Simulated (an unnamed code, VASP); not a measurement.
**Two plane-wave programs on NaB5**

```
CELL_PARAMETERS angstrom
-1.21865 2.84884 3.71977
1.21865 -2.84884 3.71977
1.21865 2.84884 -3.71977
ATOMIC_POSITIONS crystal
Na 0.50000 0.50000 0.00000
B 0.94469 0.29350 0.65119
B 0.00000 0.50000 0.50000
B 0.05531 0.70650 0.34881
B 0.35769 0.70650 0.65119
B 0.64231 0.29350 0.34881
```

Alike in both runs: task single point; functional PBE; k mesh 16 × 16 × 16; occupations gaussian, width 0.1 eV; no spin polarisation.

```csv
,VASP,unnamed code
version,VASP 6.6.1,unnamed code
potentials or method,"VASP PAW PBE potentials, release 64 (Na_pv, B)","scalar-relativistic, plane waves, PAW"
plane-wave cutoff (eV),520,420
valence electrons in the cell,22,24
```

```tsv
	VASP	unnamed code	unnamed code less VASP
gap on the k mesh at the Fermi level (eV)	none	none	-
pressure (GPa)	0.1	0.0	-0.06
traceless stress, the component that is largest in VASP (GPa)	-0.08	-0.01	+0.074
```

A gap of «none» marks a metal or a gap that the smearing closes. VASP's potentials hold 22 valence electrons a cell and the unnamed code's 24, so a difference there can come from the potentials and not from the codes.

Cost of the runs:

|  | VASP | unnamed code |
| --- | --- | --- |
| wall time | not given | 151 s |
| run on | 1 core | 1 thread |
| processor | Intel Xeon Platinum 8259CL (Skylake/Cascade Lake) | Arm Neoverse V2 |
| launch command | `mpirun -np 1 vasp_std > vasp.out` | `dft run input.yaml --threads 1 --pin off --max-ram 2560MiB --backend cpu --events-out ev --progress --plain --runs-dir out` |

Each run was timed once on a host shared with other jobs, which can slow it. A run may also have computed things that aren't shown. The unnamed code was a development build. These times show the scale of the cost.
